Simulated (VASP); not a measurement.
Wanted: the native input for a VASP 6.6.1 run.

```
Task                   : single point
Functional             : PBE
Potentials or basis    : VASP PAW PBE potentials, release 64 (Pb_d, S)
Cutoff                 : 500 eV
k mesh                 : 4 × 4 × 4
Occupations            : gaussian, width 0.1 eV
Spin                   : no spin polarisation
Dipole correction      : no
Further INCAR settings : ALGO = Normal; EDIFF = 1e-06; NBANDS = 28
```

The structure of PbS lies in POSCAR:

```
PbS
1.0
    4.2490181373      0.0000000000      0.0000000000
    0.0000000000      4.2490181373      0.0000000000
    0.0000000000      0.0000000000      6.0090190766
Pb S
2 2
Direct
    0.0000000000      0.0000000000      0.0000000000
    0.5000000000      0.5000000000      0.5000000000
    0.5000000000      0.5000000000      0.0000000000
    0.0000000000      0.0000000000      0.5000000000
```

These files were run (other wordings do the same):

INCAR

```
ALGO     = Normal         # electronic algorithm
EDIFF    = 1E-6           # SCF threshold, eV
ENCUT    = 500            # plane-wave cutoff, eV
GGA      = PE             # functional
GGA_COMPAT= F            
ISIF     = 2              # what is computed and relaxed
ISMEAR   = 0              # smearing method
LASPH    = T              # aspherical terms in the spheres
LCHARG   = F              # write CHGCAR
LREAL    = F              # projectors in reciprocal space
LWAVE    = F              # write WAVECAR
NBANDS   = 28             # bands
NELM     = 120            # most SCF steps
PREC     = Accurate       # precision mode
SIGMA    = 0.1            # smearing width, eV
```

KPOINTS

```
k-points
0
Gamma
  4 4 4
```

Potentials or basis: VASP PAW PBE potentials, release 64 (Pb_d, S).

Run with:

```console
$ cat potpaw_PBE.64/Pb_d/POTCAR potpaw_PBE.64/S/POTCAR > POTCAR
$ mpirun -np 1 vasp_std > vasp.out
```

Results of the run:

```yaml
Pressure: 0.0 GPa
Band_gap_on_the_k_mesh: 0.50 eV
```

Caveat: spin-orbit coupling is left out, which moves the levels of the heavy elements.

Wall time 45 s on 1 thread of Intel(R) Xeon(R) Processor (Emerald Rapids), with other jobs on the host, peak memory 0.22 GiB.
